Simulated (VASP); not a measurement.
# SiO2 (P1) in VASP: single point with PBEsol

Aim: the single point of SiO2 with PBEsol.

All numbers are computed with VASP 6.6.1; they aren't measurements. Logs are shortened: lines on timing, memory, paths and dates and some standing lists are left out, and cuts for length are marked.

## Step 1: The cell of the first run

The typed cell holds 9 atoms: a = 4.950 Å, b = 4.969 Å, c = 5.397 Å, α = 89.19°, β = 88.85°, γ = 59.73°.

## Step 2: Single point, PBEsol (atoms moved at random and the cell strained at random)

File INCAR:

```
SYSTEM = SiO2
  PREC = Accurate
  ENCUT = 600
  EDIFF = 1E-6
  ISMEAR = 0
  SIGMA = 0.05
  LREAL = .False.
  LASPH = .True.
  NELM = 120
  ALGO = Normal
  ISIF = 2
  LWAVE = .False.
  LCHARG = .False.
  GGA = PS
  NBANDS = 34
  GGA_COMPAT = .False.
```

File KPOINTS:

```
Automatic mesh
0
Gamma
  6 6 4
  0 0 0
```

File POSCAR:

```
SiO2
1.0
    4.2947267270     -2.4599957538      0.0494133573
    4.3057667382      2.4791178125      0.0350203270
    0.0536049271     -0.0158271675      5.3967014416
Si O
3 6
Direct
    0.4710012280      0.0017349978      0.1588817921
    0.5350126279      0.4646550753      0.4998889318
    0.9943436679      0.5277427793      0.8404494389
    0.2566127728      0.5932709804      0.7170920528
    0.8660481282      0.4002346488      0.6154183015
    0.5860464535      0.1452203482      0.3788729884
    0.1477628869      0.2756709568      0.0433934232
    0.4174778739      0.7330027193      0.2942450433
    0.7247443610      0.8594174942      0.9517580281
```

Potentials or basis: VASP PAW PBE potentials, release 64 (Si, O).

On the command line:

```sh
cat potpaw_PBE.64/Si/POTCAR potpaw_PBE.64/O/POTCAR > POTCAR
mpirun -np 1 vasp_std > vasp.out
```

OUTCAR:

```text
SYSTEM = SiO2
   PREC = Accurate
   ENCUT = 600
   EDIFF = 1E-6
   ISMEAR = 0
   LREAL = .False.
   LASPH = .True.
   NELM = 120
   ISIF = 2
   GGA = PS

 ion  position               nearest neighbor table
   1  0.471  0.002  0.159-   9 1.55   7 1.62   6 1.64   8 1.65   3 3.00   3 3.03   2 3.10   2 3.11

   2  0.535  0.465  0.500-   8 1.60   6 1.62   5 1.64   4 1.66   3 3.09   3 3.10   1 3.10   1 3.11

   3  0.994  0.528  0.840-   7 1.54   4 1.62   9 1.62   5 1.65   1 3.00   1 3.03   2 3.09   2 3.10

   4  0.257  0.593  0.717-   3 1.62   2 1.66
   5  0.866  0.400  0.615-   2 1.64   3 1.65
   6  0.586  0.145  0.379-   2 1.62   1 1.64
   7  0.148  0.276  0.043-   3 1.54   1 1.62
   8  0.417  0.733  0.294-   2 1.60   1 1.65
   9  0.725  0.859  0.952-   1 1.55   3 1.62

  Warning from LATTYP: Got some problem with cell dimensions!
  Tried to take original basis but could not verify dimensions!
  LATTYP: Found a triclinic cell.
 ALAT       =     4.9496159900
 B/A-ratio  =     0.9978848634
 C/A-ratio  =     1.0903857753
 COS(alpha) =     0.0058242863
 COS(beta)  =     0.0200584647
 COS(gamma) =     0.4950936726

  Lattice vectors:

 A1 = (  -4.2947267270,   2.4599957538,  -0.0494133573)
 A2 = (   0.0110400112,   4.9391135663,  -0.0143930303)
 A3 = (  -0.0536049271,   0.0158271675,  -5.3967014416)

Analysis of symmetry for initial positions (statically):
=====================================================================
 Subroutine PRICEL returns:
 Original cell was already a primitive cell.

 Routine SETGRP: Setting up the symmetry group for a
 triclinic supercell.

 Subroutine GETGRP returns: Found  1 space group operations
 (whereof  1 operations were pure point group operations)
 out of a pool of  2 trial point group operations.

The static configuration has the point symmetry C_1 .

Analysis of symmetry for dynamics (positions and initial velocities):
=====================================================================
 Subroutine PRICEL returns:
 Original cell was already a primitive cell.

 Routine SETGRP: Setting up the symmetry group for a
 triclinic supercell.

 Subroutine GETGRP returns: Found  1 space group operations
 (whereof  1 operations were pure point group operations)
 out of a pool of  2 trial point group operations.

The dynamic configuration has the point symmetry C_1 .

 Subroutine INISYM returns: Found  1 space group operations
 (whereof  1 operations are pure point group operations),
 and found     1 'primitive' translations

----------------------------------------------------------------------------------------

                                     Primitive cell

  volume of cell :     114.6100

  direct lattice vectors                    reciprocal lattice vectors
     4.294726727 -2.459995754  0.049413357     0.116740366 -0.202731532 -0.001754132
     4.305766738  2.479117813  0.035020327     0.115828295  0.202204954 -0.000557495
     0.053604927 -0.015827167  5.396701442    -0.001820534  0.000544103  0.185318053

  length of vectors
     4.949615990  4.968589212  5.396990869     0.233947567  0.233030788  0.185327793

  position of ions in fractional coordinates (direct lattice)
     0.471001228  0.001734998  0.158881792
     0.535012628  0.464655075  0.499888932
     0.994343668  0.527742779  0.840449439
     0.256612773  0.593270980  0.717092053
     0.866048128  0.400234649  0.615418302
     0.586046454  0.145220348  0.378872988
     0.147762887  0.275670957  0.043393423
     0.417477874  0.733002719  0.294245043
     0.724744361  0.859417494  0.951758028

  ion indices of the primitive-cell ions
   primitive index   ion index
                 1           1
                 2           2
                 3           3
                 4           4
                 5           5
                 6           6
                 7           7
                 8           8
                 9           9

----------------------------------------------------------------------------------------

 KPOINTS: Automatic mesh

Automatic generation of k-mesh.
 Grid dimensions read from file:
 generate k-points for:    6    6    4

 Generating k-lattice:

  Cartesian coordinates                     Fractional coordinates (reciprocal lattice)
     0.019456728 -0.033788589 -0.000292355     0.166666667  0.000000000  0.000000000
     0.019304716  0.033700826 -0.000092916    -0.000000000  0.166666667  0.000000000
    -0.000455133  0.000136026  0.046329513     0.000000000 -0.000000000  0.250000000

  Length of vectors
     0.038991261  0.038838465  0.046331948

  Shift w.r.t. Gamma in fractional coordinates (k-lattice)
     0.000000000  0.000000000  0.000000000

 Subroutine IBZKPT returns following result:
 ===========================================

 Found     76 irreducible k-points:

 Following reciprocal coordinates:
            Coordinates               Weight
  0.000000  0.000000  0.000000      1.000000
  0.166667 -0.000000  0.000000      2.000000
  0.333333 -0.000000  0.000000      2.000000
  0.500000  0.000000  0.000000      1.000000
 -0.000000  0.166667  0.000000      2.000000
  0.166667  0.166667  0.000000      2.000000
[... 16 lines left out ...]
  0.333333 -0.000000  0.250000      2.000000
  0.500000 -0.000000  0.250000      2.000000
 [... further k-points ...]
   k-points           NKPTS =     76   k-points in BZ     NKDIM =     76   number of bands    NBANDS=     34
   number of dos      NEDOS =    301   number of ions     NIONS =      9
   total plane-waves  NPLWV =  76800
   dimension x,y,z NGX =    40 NGY =   40 NGZ =   48
   dimension x,y,z NGXF=    80 NGYF=   80 NGZF=   96
   ions per type =               3   6
   NGX,Y,Z   is equivalent  to a cutoff of  13.44, 13.38, 14.79 a.u.
   NGXF,Y,Z  is equivalent  to a cutoff of  26.87, 26.77, 29.57 a.u.
 SYSTEM =  SiO2
   PREC   = accura    normal or accurate (medium, high low for compatibility)
   ISTART =      0    job   : 0-new  1-cont  2-samecut
   ICHARG =      2    charge: 1-file 2-atom 10-const
   ISPIN  =      1    spin polarized calculation?
   LNONCOLLINEAR =      F non collinear calculations
   LSORBIT =      F    spin-orbit coupling
   LASPH  =      T    aspherical Exc in radial PAW
   ENCUT  =  600.0 eV  44.10 Ry    6.64 a.u.   9.89  9.92 10.78*2*pi/ulx,y,z
   NELM   =    120;   NELMIN=  2; NELMDL= -5     # of ELM steps
   EDIFF  = 0.1E-05   stopping-criterion for ELM
   LREAL  =      F    real-space projection
   EDIFFG = 0.1E-04   stopping-criterion for IOM
   NSW    =      0    number of steps for IOM
   IBRION =     -1    ionic relax: 0-MD 1-quasi-New 2-CG
   NFREE  =      0    steps in history (QN), initial steepest desc. (CG)
   ISIF   =      2    stress and relaxation
   ISYM   =      2    0-nonsym 1-usesym 2-fastsym
   POTIM  = 0.5000    time-step for ionic-motion
   TEBEG  =    0.0;   TEEND  =   0.0 temperature during run
   PSTRESS=    0.0 pullay stress
   NELECT =      48.0000    total number of electrons
   NUPDOWN=      -1.0000    fix difference up-down
   EMIN   =  10.00;   EMAX   =-10.00  energy-range for DOS
   EFERMI =   0.00;   METHOD = LEGACY
   ISMEAR =     0;   SIGMA  =   0.05  broadening in eV -4-tet -1-fermi 0-gaus
   EFERMI_NEDOS =   21; number of points for ismear=-14 and -15
   IALGO  =     38    algorithm
   IMIX   =      4    mixing-type and parameters
     AMIX     =   0.40;   BMIX     =  1.00
     AMIX_MAG =   1.60;   BMIX_MAG =  1.00
  volume/ion in A,a.u.               =      12.73        85.94
  Fermi-wavevector in a.u.,A,eV,Ry     =   1.224845  2.314621 20.412071  1.500245
  Thomas-Fermi vector in A             =   2.359905
   LORBIT       =      0    0 simple, 1 ext, 2 COOP (PROOUT), +10 PAW based schemes
   GGA     = PS    functional components
   LHFCALC =     F    Hartree Fock is set to
   AEXX    =    0.0000 exact exchange contribution
   IVDW    =     0    specifies the selected vdW correction
   LEPSILON=     F    determine dielectric tensor
   LRPA    =     F    only Hartree local field effects (RPA)
 non-spin polarized calculation
 Gauss-broadening in eV      SIGMA  =   0.05
  energy-cutoff  :      600.00
  volume of cell :      114.61
 maximum number of plane-waves:      3842
   NGX = 19   NGY = 19   NGZ = 21

 number of electron      48.0000000 magnetization

 Free energy of the ion-electron system (eV)
  ---------------------------------------------------
  ext. energy  EPLUGINS =         0.00000000
  ---------------------------------------------------
  free energy    TOTEN  =       -73.69092780 eV

  energy without entropy =      -73.69092780  energy(sigma->0) =      -73.69092780

 E-fermi :   1.2842     XC(G=0):  -9.3672

 val. band max:        1.0251985472   @ k =   0.0000  -0.3333   0.2500
 cond. band min:       6.6393005180   @ k =   0.0000   0.0000   0.0000
 fundamental gap:      5.6141019708
 Fermi energy:         1.2842173048

 k-point     1 :       0.0000    0.0000    0.0000
  band No.  band energies     occupation
      1     -18.5224      2.00000
      2     -17.0557      2.00000
      3     -16.7670      2.00000
      4     -16.5623      2.00000
      5     -16.0376      2.00000
      6     -15.8814      2.00000
[... 26 lines left out ...]
     33      13.2282      0.00000
     34      13.4465      0.00000

 k-point     2 :       0.1667   -0.0000    0.0000
  band No.  band energies     occupation
      1     -18.4370      2.00000
      2     -17.0866      2.00000
      3     -16.9435      2.00000
      4     -16.4369      2.00000
      5     -16.0425      2.00000
      6     -15.9218      2.00000
[... 26 lines left out ...]
     33      12.8913      0.00000
     34      13.3745      0.00000

 k-point     3 :       0.3333   -0.0000    0.0000
  band No.  band energies     occupation
      1     -18.1979      2.00000
      2     -17.3855      2.00000
      3     -17.0023      2.00000
      4     -16.2994      2.00000
      5     -16.0532      2.00000
      6     -16.0114      2.00000
[... 26 lines left out ...]
     33      12.9534      0.00000
     34      13.1406      0.00000

 k-point     4 :       0.5000    0.0000    0.0000
  band No.  band energies     occupation
      1     -17.9351      2.00000
      2     -17.6933      2.00000
      3     -17.0008      2.00000
      4     -16.2263      2.00000
      5     -16.0788      2.00000
      6     -16.0549      2.00000
[... 26 lines left out ...]
     33      12.6885      0.00000
     34      13.1580      0.00000

 k-point     5 :      -0.0000    0.1667    0.0000
  band No.  band energies     occupation
      1     -18.4350      2.00000
      2     -17.0440      2.00000
      3     -16.9793      2.00000
      4     -16.4577      2.00000
      5     -16.0703      2.00000
      6     -15.8851      2.00000
[... 621 lines left out ...]
 k-point    22 :       0.1667   -0.0000    0.2500
  band No.  band energies     occupation
      1     -18.3519      2.00000
      2     -17.3984      2.00000
      3     -16.8378      2.00000
      4     -16.2876      2.00000
      5     -16.0403      2.00000
      6     -15.9411      2.00000
[... 26 lines left out ...]
     33      12.9886      0.00000
     34      13.2325      0.00000

 k-point    23 :       0.3333   -0.0000    0.2500
  band No.  band energies     occupation
      1     -18.1325      2.00000
      2     -17.4946      2.00000
      3     -16.9837      2.00000
      4     -16.2507      2.00000
      5     -16.0571      2.00000
      6     -16.0386      2.00000
[... 26 lines left out ...]
     33      12.7830      0.00000
     34      12.9279      0.00000

 k-point    24 :       0.5000   -0.0000    0.2500
  band No.  band energies     occupation
      1     -17.9046      2.00000
      2     -17.6802      2.00000
      3     -17.0409      2.00000
      4     -16.2472      2.00000
      5     -16.0858      2.00000
      6     -16.0457      2.00000
[... 26 lines left out ...]
     33      12.3159      0.00000
     34      12.7953      0.00000

 [... further k-points ...]
[... 5 lines left out ...]
  --------------------------------------------------------------------------------------
  -------------------------------------------------------------------------------------
  Total       -0.9953829      3.1659300      3.6021968      0.2323601     -0.9764332     -3.1492803
  in kB      -13.9148419     44.2577555     50.3564978      3.2482508    -13.6499365    -44.0250040
  external PRESSURE =      26.8998038 kB  Pullay stress =       0.0000000 kB

 VOLUME and BASIS-vectors are now :
 -----------------------------------------------------------------------------
  energy-cutoff  :      600.00
  volume of cell :      114.61
      direct lattice vectors                 reciprocal lattice vectors
     4.294726727 -2.459995754  0.049413357     0.116740366 -0.202731532 -0.001754132
     4.305766738  2.479117813  0.035020327     0.115828295  0.202204954 -0.000557495
     0.053604927 -0.015827167  5.396701442    -0.001820534  0.000544103  0.185318053

 POSITION                                       TOTAL-FORCE (eV/Angst)
 -----------------------------------------------------------------------------------
      2.03881     -1.15687      0.88077        -0.914519      1.282016      3.142311
      4.32523     -0.17211      2.74046        -0.403653      0.089969      1.169112
      6.58782     -1.15105      4.60327         0.707860      1.285486     -3.151263
      3.69501      0.82817      3.90339         0.636143     -0.747936     -0.599978
      5.47575     -1.14799      3.37804        -0.081293      0.523997      0.618992
      3.16250     -1.08765      2.07871        -0.152960      0.047445     -0.341636
      1.82390      0.31924      0.25114        -1.148394     -1.645048      2.261864
      4.96487      0.78555      1.63425         0.861348      0.798473     -1.236280
      6.86405      0.33267      5.20226         0.495468     -1.634403     -1.863122
 -----------------------------------------------------------------------------------
    total drift:                                0.000065      0.000199      0.000777

  FREE ENERGIE OF THE ION-ELECTRON SYSTEM (eV)
  ---------------------------------------------------
  free  energy   TOTEN  =       -73.6909277987 eV

  energy  without entropy=      -73.6909277987  energy(sigma->0) =      -73.69092780
```

It took 6.3 min on 1 thread of Intel Xeon 6975P-C, shared host; peak memory 0.42 GiB.

What came out:

```
Free energy            : -73.6909 eV
Pressure               : 2.7 GPa
Largest force          : 3.515 eV/Å
Band gap on the k mesh : 5.61 eV, indirect (least direct gap 5.88 eV)
```

Forces in eV/Å, atoms in the order of the input:
```
Si  -0.915  1.282  3.142
Si  -0.404  0.090  1.169
Si   0.708  1.285 -3.151
O    0.636 -0.748 -0.600
O   -0.081  0.524  0.619
O   -0.153  0.047 -0.342
O   -1.148 -1.645  2.262
O    0.861  0.798 -1.236
O    0.495 -1.634 -1.863
```

Stress tensor (GPa, compression positive):
```
-1.39  0.32 -4.40
 0.32  4.43 -1.36
-4.40 -1.36  5.04
```

Caveat: the cell differs from its parent crystal (atoms moved at random and the cell strained at random); the PAW data sets were made with another functional, which shifts forces and pressure a little. A k mesh can miss the band edges.
